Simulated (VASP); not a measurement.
# Ti2C (R-3m) in VASP: notebook, part 2 of 2

VASP 6.6.1.

## (4) Single point, PBEsol (13.23 Å³/atom)

This run uses another cell than the first one, of 13.23 Å³/atom.

The input, INCAR:

```
SYSTEM = Ti2C
PREC = Accurate ; ENCUT = 520
EDIFF = 1E-6 ; ISMEAR = 0
SIGMA = 0.1 ; LREAL = .False.
LASPH = .True. ; NELM = 80
ALGO = Normal ; ISIF = 2
LWAVE = .False. ; LCHARG = .True.
GGA = PS ; LELF = .True.
LVHAR = .True. ; NBANDS = 21
```

The input, KPOINTS:

```
Automatic mesh
0
Gamma
  18 18 18
  0 0 0
```

The input, POSCAR:

```
Ti2C
1.0
    1.5385369042      0.8882746958      4.8386943943
   -1.5385369042      0.8882746958      4.8386943943
    0.0000000000     -1.7765493916      4.8386943943
Ti C
2 1
Direct
    0.2446156186      0.2446156186      0.2446156186
    0.7553843814      0.7553843814      0.7553843814
    0.5000000000      0.5000000000      0.5000000000
```

Potentials or basis: VASP PAW PBE potentials, release 64 (Ti_sv, C).

Launch:

```console
cat potpaw_PBE.64/Ti_sv/POTCAR potpaw_PBE.64/C/POTCAR > POTCAR
mpirun -np 1 vasp_std > vasp.out
```

OUTCAR:

```text
SYSTEM = Ti2C
   PREC = Accurate
   ENCUT = 520
   EDIFF = 1E-6
   ISMEAR = 0
   LREAL = .False.
   LASPH = .True.
   NELM = 80
   ISIF = 2
   GGA = PS

 ion  position               nearest neighbor table
   1  0.245  0.245  0.245-   3 2.11   3 2.11   3 2.11   2 2.88   2 2.88   2 2.88
   2  0.755  0.755  0.755-   3 2.11   3 2.11   3 2.11   1 2.88   1 2.88   1 2.88
   3  0.500  0.500  0.500-   1 2.11   1 2.11   2 2.11   2 2.11   1 2.11   2 2.11

  LATTYP: Found a trigonal (rhomboedric) cell.
 ALAT       =     5.1545214310
 COS(alpha) =     0.8218158243

  Lattice vectors:

 A1 = (   1.5385369042,   0.8882746958,   4.8386943943)
 A2 = (  -1.5385369042,   0.8882746958,   4.8386943943)
 A3 = (   0.0000000000,  -1.7765493916,   4.8386943943)

Analysis of symmetry for initial positions (statically):
=====================================================================
 Subroutine PRICEL returns:
 Original cell was already a primitive cell.

 Routine SETGRP: Setting up the symmetry group for a
 trigonal (rhombohedral) supercell.

 Subroutine GETGRP returns: Found 12 space group operations
 (whereof 12 operations were pure point group operations)
[... 163 lines left out ...]

  energy without entropy =      -28.40574419  energy(sigma->0) =      -28.41058240

 E-fermi :   8.2330     XC(G=0): -11.9448

 val. band max:        8.2309149306   @ k =  -0.1111  -0.4444   0.0556
 cond. band min:       8.2334977986   @ k =   0.2222   0.0556   0.0556
 fundamental gap:      0.0025828680
 Fermi energy:         8.2330067483

 k-point     1 :       0.0000    0.0000    0.0000
  band No.  band energies     occupation
      1     -48.2890      2.00000
      2     -48.1856      2.00000
      3     -24.9750      2.00000
      4     -24.4402      2.00000
      5     -24.4402      2.00000
      6     -24.4067      2.00000
[... 565 lines left out ...]
     20      11.6692      0.00000
     21      13.1062      0.00000

 [... further k-points ...]

------------------------ aborting loop because EDIFF is reached ----------------------------------------

  FORCE on cell =-STRESS in cart. coord.  units (eV):
  Direction    XX          YY          ZZ          XY          YZ          ZX
  --------------------------------------------------------------------------------------
  -------------------------------------------------------------------------------------
  Total       -0.9338560     -0.9338560     -0.9391470      0.0000000      0.0000000      0.0000000
  in kB      -37.7099402    -37.7099402    -37.9235955      0.0000000      0.0000000      0.0000000
  external PRESSURE =     -37.7811586 kB  Pullay stress =       0.0000000 kB

 VOLUME and BASIS-vectors are now :
 -----------------------------------------------------------------------------
  energy-cutoff  :      520.00
  volume of cell :       39.68
      direct lattice vectors                 reciprocal lattice vectors
     1.538536904  0.888274696  4.838694394     0.324984080  0.187629646  0.068889106
    -1.538536904  0.888274696  4.838694394    -0.324984080  0.187629646  0.068889106
     0.000000000 -1.776549392  4.838694394     0.000000000 -0.375259292  0.068889106

 POSITION                                       TOTAL-FORCE (eV/Angst)
 -----------------------------------------------------------------------------------
      0.00000      0.00000      3.55086         0.000000     -0.000000      0.023675
      0.00000      0.00000     10.96522         0.000000      0.000000     -0.023675
      0.00000      0.00000      7.25804         0.000000     -0.000000      0.000000
 -----------------------------------------------------------------------------------
    total drift:                               -0.000000     -0.000000      0.000000

  FREE ENERGIE OF THE ION-ELECTRON SYSTEM (eV)
  ---------------------------------------------------
  free  energy   TOTEN  =       -28.4154206095 eV

  energy  without entropy=      -28.4057441889  energy(sigma->0) =      -28.41058240
```

OSZICAR:

```text
N       E                     dE             d eps       ncg     rms          rms(c)
DAV:   1     0.313186125245E+03    0.31319E+03   -0.14767E+04 24456   0.164E+03
DAV:   2     0.339321266924E+01   -0.30979E+03   -0.30062E+03 24991   0.467E+02
DAV:   3    -0.338829700269E+02   -0.37276E+02   -0.36769E+02 40960   0.139E+02
DAV:   4    -0.362485677152E+02   -0.23656E+01   -0.23602E+01 31381   0.340E+01
DAV:   5    -0.363862616913E+02   -0.13769E+00   -0.13767E+00 34584   0.659E+00    0.212E+01
DAV:   6    -0.286964730676E+02    0.76898E+01   -0.57979E+01 31930   0.607E+01    0.574E+00
DAV:   7    -0.284323946452E+02    0.26408E+00   -0.35041E+00 36939   0.162E+01    0.378E+00
DAV:   8    -0.284129244340E+02    0.19470E-01   -0.30219E-01 27227   0.420E+00    0.650E-01
DAV:   9    -0.284133380035E+02   -0.41357E-03   -0.33583E-02 38276   0.142E+00    0.595E-01
DAV:  10    -0.284154165744E+02   -0.20786E-02   -0.56559E-03 27075   0.770E-01    0.620E-02
DAV:  11    -0.284154154638E+02    0.11106E-05   -0.88416E-04 37728   0.213E-01    0.582E-02
DAV:  12    -0.284154249968E+02   -0.95329E-05   -0.10541E-04 33072   0.946E-02    0.106E-02
DAV:  13    -0.284154202854E+02    0.47114E-05   -0.71657E-06 32511   0.285E-02    0.736E-03
DAV:  14    -0.284154206095E+02   -0.32410E-06   -0.25419E-06 21021   0.160E-02
   1 F= -.28415421E+02 E0= -.28410582E+02  d E =-.967642E-02
```

Wall time 25 min (1 thread of Intel Xeon 8259CL, shared host); peak memory 0.54 GiB.

What came out:

| Property | Result |
| --- | --- |
| Free energy | -28.4154 eV |
| Pressure | -3.8 GPa |
| Largest force | 0.024 eV/Å |
| Band gap on the k mesh | zero (bands 14 and 15 overlap by 0.96 eV) |

Forces in eV/Å, atoms in the order of the input:
```
Ti   0.000  0.000  0.024
Ti   0.000  0.000 -0.024
C    0.000  0.000  0.000
```

Levels at points of the mesh, in eV from the Fermi level:
| k point | band 11 | band 12 | band 13 | band 14 | band 15 | band 16 | band 17 | band 18 |
| --- | --- | --- | --- | --- | --- | --- | --- | --- |
| (0.00, 0.00, 0.00) | -2.59 | -2.59 | -2.05 | 0.48 | 0.48 | 0.97 | 1.91 | 1.91 |
| (0.50, 0.00, 0.00) | -3.00 | -2.49 | -1.30 | -0.93 | 0.10 | 1.88 | 2.71 | 2.83 |
| (0.50, 0.50, 0.00) | -2.87 | -2.64 | -1.67 | -0.84 | 0.85 | 2.48 | 2.85 | 2.99 |
| (0.50, 0.50, 0.50) | -2.46 | -2.46 | -0.97 | 0.18 | 0.83 | 0.83 | 1.74 | 1.74 |

Caveat: the cell stands under tension; the PAW data sets were made with another functional, which shifts forces and pressure a little.

## (5) Single point, PBEsol

This run uses another cell than the first one, of 12.87 Å³/atom.

The input, INCAR:

```
SYSTEM = Ti2C
ALGO     = Normal         ! electronic algorithm
EDIFF    = 1E-6           ! SCF threshold, eV
ENCUT    = 520            ! plane-wave cutoff, eV
GGA      = PS             ! functional
ISIF     = 2              ! what is computed and relaxed
ISMEAR   = -1             ! smearing method
LASPH    = .TRUE.         ! aspherical terms in the spheres
LCHARG   = .FALSE.        ! write CHGCAR
LREAL    = .FALSE.        ! projectors in reciprocal space
LWAVE    = .FALSE.        ! write WAVECAR
NBANDS   = 21             ! bands
NELM     = 60             ! most SCF steps
PREC     = Accurate       ! precision mode
SIGMA    = 0.15           ! smearing width, eV
```

The input, KPOINTS:

```
k-points
0
G
  18 18 18
  0 0 0
```

The input, POSCAR:

```
Ti2C
1.0
    1.5266989112      0.8814400273      4.7828928205
   -1.5266989112      0.8814400273      4.7828928205
    0.0000000000     -1.7628800547      4.7828928204
Ti C
2 1
Direct
    0.2457685063      0.2457685063      0.2457685063
    0.7542314937      0.7542314937      0.7542314937
    0.5000000000      0.5000000000      0.5000000000
```

Launch:

```console
cat potpaw_PBE.64/Ti_sv/POTCAR potpaw_PBE.64/C/POTCAR > POTCAR
mpirun -np 1 vasp_std > vasp.out
```

Run time: 18 min. Hardware: 1 thread of Intel Xeon Platinum 8259CL at 2.50GHz (Skylake/Cascade Lake), shared host; peak memory 0.56 GiB.

It converged, with:

| Item | Value |
| --- | --- |
| Free energy | -28.4928 eV |
| Pressure | 0.1 GPa |
| Largest force | 0.025 eV/Å |
| Band gap on the k mesh | zero (bands 14 and 15 overlap by 1.01 eV) |

Forces on the atoms (eV/Å):
```
Ti   0.000  0.000  0.025
Ti   0.000  0.000 -0.025
C    0.000  0.000  0.000
```

Levels at points of the mesh, in eV from the Fermi level:
```csv
k point,band 12,band 13,band 14,band 15,band 16,band 17
"(0.00, 0.00, 0.00)",-2.53,-1.96,0.54,0.54,1.04,2.03
"(0.50, 0.00, 0.00)",-2.42,-1.28,-0.93,0.19,1.93,2.78
"(0.50, 0.50, 0.00)",-2.60,-1.68,-0.83,0.97,2.62,3.00
"(0.50, 0.50, 0.50)",-2.38,-0.84,0.14,0.91,0.91,1.86
```

Caveat: the PAW data sets were made with another functional, which shifts forces and pressure a little.

## (6) Single point, PBEsol (13.61 Å³/atom)

This run uses another cell than the first one, of 13.61 Å³/atom.

The input, INCAR:

```
PREC = Accurate ; ENCUT = 520
EDIFF = 1E-6 ; ISMEAR = 0
SIGMA = 0.1 ; LREAL = False
LASPH = True ; NELM = 60
ALGO = Normal ; ISIF = 2
LWAVE = False ; LCHARG = False
GGA = PS ; NBANDS = 21
```

The input, KPOINTS:

```
Automatic mesh
0
Gamma
  18 18 18
```

The input, POSCAR:

```
Ti2C
1.0
    1.5496602576      0.8946967669      4.9083969700
   -1.5496602576      0.8946967669      4.9083969700
    0.0000000000     -1.7893935337      4.9083969700
Ti C
2 1
Direct
    0.2433944901      0.2433944901      0.2433944901
    0.7566055099      0.7566055099      0.7566055099
    0.5000000000      0.5000000000      0.5000000000
```

Potentials or basis: VASP PAW PBE potentials, release 64 (Ti_sv, C).

Launch:

```console
cat potpaw_PBE.64/Ti_sv/POTCAR potpaw_PBE.64/C/POTCAR > POTCAR
mpirun -np 1 vasp_std > vasp.out
```

It took 9.1 min on 1 thread of AMD EPYC 9R45 (Zen 5), shared host; peak memory 0.55 GiB.

The run converged. Its results:

| Quantity | Value |
| --- | --- |
| Free energy | -28.3757 eV |
| Pressure | -7.0 GPa |
| Largest force | 0.021 eV/Å |
| Band gap on the k mesh | zero (bands 14 and 15 overlap by 0.90 eV) |

Forces on the atoms (eV/Å):
```
Ti   0.000  0.000  0.021
Ti   0.000  0.000 -0.021
C    0.000  0.000  0.000
```

Levels at points of the mesh, in eV from the Fermi level:
| k point | band 11 | band 12 | band 13 | band 14 | band 15 | band 16 | band 17 | band 18 |
| --- | --- | --- | --- | --- | --- | --- | --- | --- |
| (0.00, 0.00, 0.00) | -2.60 | -2.60 | -2.08 | 0.46 | 0.46 | 0.93 | 1.84 | 1.84 |
| (0.50, 0.00, 0.00) | -2.94 | -2.50 | -1.29 | -0.87 | 0.08 | 1.88 | 2.67 | 2.71 |
| (0.50, 0.50, 0.00) | -2.84 | -2.64 | -1.62 | -0.79 | 0.80 | 2.41 | 2.74 | 2.83 |
| (0.50, 0.50, 0.50) | -2.48 | -2.48 | -1.06 | 0.25 | 0.78 | 0.78 | 1.68 | 1.68 |

Caveat: the cell stands under tension; the PAW data sets were made with another functional, which shifts forces and pressure a little.

## (7) Overview

| cell | smearing | gap on the mesh (eV) | pressure (GPa) | largest force (eV/Å) |
| --- | --- | --- | --- | --- |
| a = 4.958 Å, angles 35.2°, 3 atoms, atomic positions A | gaussian 0.1 eV | none | 10.3 | 0.02 |
| a = 5.022 Å, angles 35.1°, 3 atoms, atomic positions B | gaussian 0.1 eV | none | 4.8 | 0.03 |
| a = 5.155 Å, angles 34.7°, 3 atoms, atomic positions C | gaussian 0.1 eV | none | -3.8 | 0.02 |
| a = 5.097 Å, angles 34.9°, 3 atoms, atomic positions D | fermi-dirac 0.15 eV | none | 0.1 | 0.03 |
| a = 5.224 Å, angles 34.5°, 3 atoms, atomic positions E | gaussian 0.1 eV | none | -7.0 | 0.02 |

Alike in all rows: task single point; level PBEsol; potentials or basis VASP PAW PBE potentials, release 64 (Ti_sv, C); no spin polarisation; k mesh 18 × 18 × 18; cutoff (eV) 520.

Caveats: the PAW data sets were made with another functional, which shifts forces and pressure a little; the cell stands under pressure (at least some runs); the cell stands under tension (at least some runs).

Total energies depend on the potentials used, so only differences within one code and one set of settings carry meaning.
